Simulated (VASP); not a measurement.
HgSe, 2 atoms in the cell. Symmetry: F-43m, No. 216, cubic system. The conventional cell has a = 6.133 Å, b = 6.133 Å, c = 6.133 Å, α = 90.00°, β = 90.00°, γ = 90.00°. Within 3.5 Å of Hg (site symmetry -43m) lie 4 Se at 2.66 Å. Within 3.5 Å of Se (site symmetry -43m) lie 4 Hg at 2.66 Å. 

| Item | Value |
| --- | --- |
| Program | VASP 6.6.1 |
| Task | relaxation of the atoms |
| Functional | r2SCAN |
| Potentials or basis | VASP PAW PBE potentials, release 64 (Hg, Se) |
| Cutoff | 500 eV |
| k mesh | 10 × 10 × 10 |
| Occupations | fermi-dirac, width 0.1 eV |
| Spin | no spin polarisation |
| Dipole correction | no |
| Further INCAR settings | ALGO = Normal; EDIFF = 1e-07; IBRION = 2; EDIFFG = -0.01; NSW = 100 |

Potentials or basis: VASP PAW PBE potentials, release 64 (Hg, Se).

Launch:

```sh
$ cat potpaw_PBE.64/Hg/POTCAR potpaw_PBE.64/Se/POTCAR > POTCAR
$ cp INCAR.step1 INCAR
$ mpirun -np 1 vasp_std > vasp.out
$ cp INCAR.step2 INCAR
$ mpirun -np 1 vasp_std > vasp.out
```

Hardware: 1 thread of Intel Xeon 8259CL, with other jobs on the host.

How long does it take, and how much memory?

It took 3.7 min on 1 thread of Intel Xeon 8259CL, on a shared host, peak memory 0.21 GiB. Counts: k points 47, ion steps 1.
